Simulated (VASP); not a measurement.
Wanted: the native input for a VASP 6.6.1 run.

- Task: single point
- Functional: PBE
- Potentials or basis: VASP PAW PBE potentials, release 64 (Er_3, O), 4f in core
- Cutoff: 600 eV
- k mesh: 10 × 10 × 4
- Occupations: gaussian, width 0.1 eV
- Spin: no spin polarisation
- Dipole correction: no
- Further INCAR settings: ALGO = Normal; EDIFF = 1e-06; NBANDS = 33

The structure of Er2O lies in POSCAR:

```
Er2O
1.0
    3.6576225299      0.0000000000      0.0000000000
    0.0000000000      3.6576225299      0.0000000000
    0.0000000000      0.0000000000     11.7477958504
Er O
4 2
Direct
    0.0000000000      0.5000000000      0.8500924473
    0.5000000000      0.0000000000      0.3500924473
    0.5000000000      0.0000000000      0.6499075527
    0.0000000000      0.5000000000      0.1499075527
    0.0000000000      0.0000000000      0.7500000000
    0.0000000000      0.0000000000      0.2500000000
```

The cell was generated, and may not be a known phase.

The input as run:

INCAR

```
PREC     = Accurate       # precision mode
ENCUT    = 600            # plane-wave cutoff, eV
EDIFF    = 1E-6           # SCF threshold, eV
ISMEAR   = 0              # smearing method
SIGMA    = 0.1            # smearing width, eV
LREAL    = False          # projectors in reciprocal space
LASPH    = True           # aspherical terms in the spheres
NELM     = 200            # most SCF steps
ALGO     = Normal         # electronic algorithm
ISIF     = 2              # what is computed and relaxed
LWAVE    = False          # write WAVECAR
LCHARG   = False          # write CHGCAR
GGA      = PE             # functional
NBANDS   = 33             # bands
GGA_COMPAT= False        
LMAXMIX  = 6              # l up to which the mixer works
```

KPOINTS

```
Automatic mesh
0
Gamma
  10 10 4
```

Potentials or basis: VASP PAW PBE potentials, release 64 (Er_3, O), 4f in core.

The run is started by

```console
$ cat potpaw_PBE.64/Er_3/POTCAR potpaw_PBE.64/O/POTCAR > POTCAR
$ mpirun -np 1 vasp_std > vasp.out
```

It gave:

The pressure is 1.0 GPa and the largest force is 0.186 eV/Å. The band gap on the k mesh is zero (bands 24 and 25 overlap by 0.76 eV).

Caveat: spin-orbit coupling is left out, which moves the levels of the heavy elements; the 4f electrons are frozen in the core, so they carry no moment and show no levels; the run has no spin polarisation.

It took 4.2 min on 1 thread of AMD EPYC 9R45 96-Core Processor (Zen 5), with other jobs on the host, peak memory 0.45 GiB.
